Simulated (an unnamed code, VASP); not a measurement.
## One calculation of C21O, two programs

```
CELL_PARAMETERS angstrom
5.03042 0.00000 0.00000
0.00000 3.55705 0.00000
0.00000 0.00000 23.82514
ATOMIC_POSITIONS crystal
C 0.25000 0.00000 0.16789
C 0.75000 0.00000 0.16789
C 0.00000 0.25000 0.16789
C 0.50000 0.25000 0.16789
C 0.00000 0.50000 0.22067
C 0.50000 0.50000 0.22067
C 0.25000 0.75000 0.22067
C 0.75000 0.75000 0.22067
C 0.25000 0.00238 0.27332
C 0.75000 0.00238 0.27332
C 0.00000 0.24762 0.27332
C 0.50000 0.24762 0.27332
C 0.00000 0.50947 0.32757
C 0.50000 0.50947 0.32757
C 0.25000 0.74053 0.32757
C 0.75000 0.74053 0.32757
C 0.25000 0.02867 0.37251
C 0.75000 0.02867 0.37251
C 0.00000 0.22133 0.37251
C 0.50000 0.22133 0.37251
C 0.25000 0.02867 0.54250
O 0.25000 0.02867 0.49423
```

Alike in both runs: task single point; functional PBE; dispersion D3(BJ); k mesh 5 × 8 × 1; occupations gaussian, width 0.05 eV; no spin polarisation.

```csv
,VASP,unnamed code
version,VASP 6.6.1,unnamed code
potentials or method,"VASP PAW PBE potentials, release 64 (C, O)","scalar-relativistic, plane waves, PAW"
plane-wave cutoff (eV),520,420
valence electrons in the cell,90,90
```

|  | VASP | unnamed code | unnamed code less VASP |
| --- | --- | --- | --- |
| gap on the k mesh at the Fermi level (eV) | none | none | - |
| rms of the force components (eV/Å) | 1.140 | 1.170 | +0.0303 |

A gap of «none» marks a metal or a gap that the smearing closes.

Noted on VASP's run: the standard files for N, O and F lose accuracy on very short bonds.

Run times:

- unnamed code: 25 s of wall time on 2 threads of an Arm Neoverse V2, started by `dft run input.yaml --threads 2 --pin off --max-ram 6144MiB --backend cpu --events-out ev --progress --plain --runs-dir out`.

Each run was timed once on a shared host, so it is rough. A run may also have computed things that aren't shown. The unnamed code was a development build.
